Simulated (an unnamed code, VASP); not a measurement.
This is a calculation of NiO for the unnamed code.

Contents of input.yaml:

```yaml
crystal:
  lattice:
    - [0.0, 2.0719018797, 2.0719018797]
    - [2.0719018797, 0.0, 2.0719018797]
    - [2.0719018797, 2.0719018797, 0.0]
  atoms:
    - { symbol: Ni, position: [0.0, 0.0, 0.0], spin: 1.0 }
    - { symbol: O, position: [0.5, 0.5, 0.5] }
hamiltonian:
  xc:
    exchange: hjs_pbesol
    correlation: pbesol
    exx: { coeff: 0.25, omega: 0.207 }
  pseudopotentials: { kind: paw }
magnetization:
  spin_polarized: true
kpoints:
  mp_grid: { grid: [6, 6, 6] }
scf:
  occupations: { method: fermi_dirac, width: 0.05 }
output:
  forces: true
  stress: true
  eigenvalues: true
```

Potentials or basis: unnamed-code PAW.

Command:

```bash
$ dft run input.yaml --threads 2 --pin off --max-ram 5632MiB --backend cpu --events-out ev --progress --plain --runs-dir out
```

**Question.** Translate it to VASP 6.6.1. Potentials there: VASP PAW PBE potentials, release 64 (Ni, O).

**Answer.** As run (the cutoff follows the program's own potentials):

Contents of POSCAR:

```
NiO
1.0
    0.0000000000      2.0719018797      2.0719018797
    2.0719018797      0.0000000000      2.0719018797
    2.0719018797      2.0719018797      0.0000000000
Ni O
1 1
Direct
    0.0000000000      0.0000000000      0.0000000000
    0.5000000000      0.5000000000      0.5000000000
```

INCAR.step1

```
SYSTEM = NiO
PREC = Accurate ; ENCUT = 520
EDIFF = 1E-5 ; ISMEAR = -1
SIGMA = 0.05 ; LREAL = .FALSE.
LASPH = .TRUE. ; NELM = 150
ALGO = Normal ; ISIF = 2
LWAVE = .TRUE. ; LCHARG = .FALSE.
ISPIN = 2 ; MAGMOM = 1 0
LORBIT = 11 ; LMAXMIX = 4
NBANDS = 19 ; GGA = PE
```

File INCAR.step2:

```
SYSTEM = NiO
PREC = Accurate ; ENCUT = 520
EDIFF = 1E-7 ; ISMEAR = -1
SIGMA = 0.05 ; LREAL = .FALSE.
LASPH = .TRUE. ; NELM = 150
ALGO = Normal ; ISIF = 2
LWAVE = .FALSE. ; LCHARG = .FALSE.
ISPIN = 2 ; MAGMOM = 1 0
LORBIT = 11 ; LMAXMIX = 4
GGA = PS ; LHFCALC = .TRUE.
AEXX = 0.25 ; HFSCREEN = 0.207
PRECFOCK = Normal ; NBANDS = 19
ISTART = 1
```

The input KPOINTS:

```
regular mesh
0
G
  6 6 6
  0 0 0
```

Potentials or basis: VASP PAW PBE potentials, release 64 (Ni, O).

Command:

```bash
$ cat potpaw_PBE.64/Ni/POTCAR potpaw_PBE.64/O/POTCAR > POTCAR
$ cp INCAR.step1 INCAR
$ mpirun -np 1 vasp_std > vasp.out
$ cp INCAR.step2 INCAR
$ mpirun -np 1 vasp_std > vasp.out
```

Both were run:

|  | VASP | unnamed code | unnamed code less VASP |
| --- | --- | --- | --- |
| gap on the k mesh at the Fermi level (eV) | 2.69 | 2.75 | +0.059 |
| least direct gap on the mesh (eV) | 3.80 | 3.86 | +0.063 |
| pressure (GPa) | 1.0 | 0.7 | -0.36 |
| net moment per atom (μB) | 1.00 | 1.00 | -0.001 |
| size of the moment on the site where the two differ most (μB) | 1.73 | 1.71 | -0.013 |

VASP's potentials were made for PBE, not for PBEsol-based screened hybrid. Site moments also hang on the region over which each program counts them. VASP's potentials hold 16 valence electrons a cell and the unnamed code's 24, so a difference there can come from the potentials and not from the codes.

The k mesh is coarse, so the values compare programs but aren't converged. Noted on the unnamed code's run: the magnetic or orbital state may not be the lowest.

Run times:

|  | unnamed code | VASP |
| --- | --- | --- |
| wall time | 25 s | not given |
| run on | 2 threads | 1 core |
| processor | Arm Neoverse V1 | virtual AMD Turin |
| launch command | `dft run input.yaml --threads 2 --pin off --max-ram 5632MiB --backend cpu --events-out ev --progress --plain --runs-dir out` | `mpirun -np 1 vasp_std > vasp.out` |

Each time is that of a single run on a host shared with other jobs, which can slow it. A run may also have computed things that aren't shown. The unnamed code was a development build.
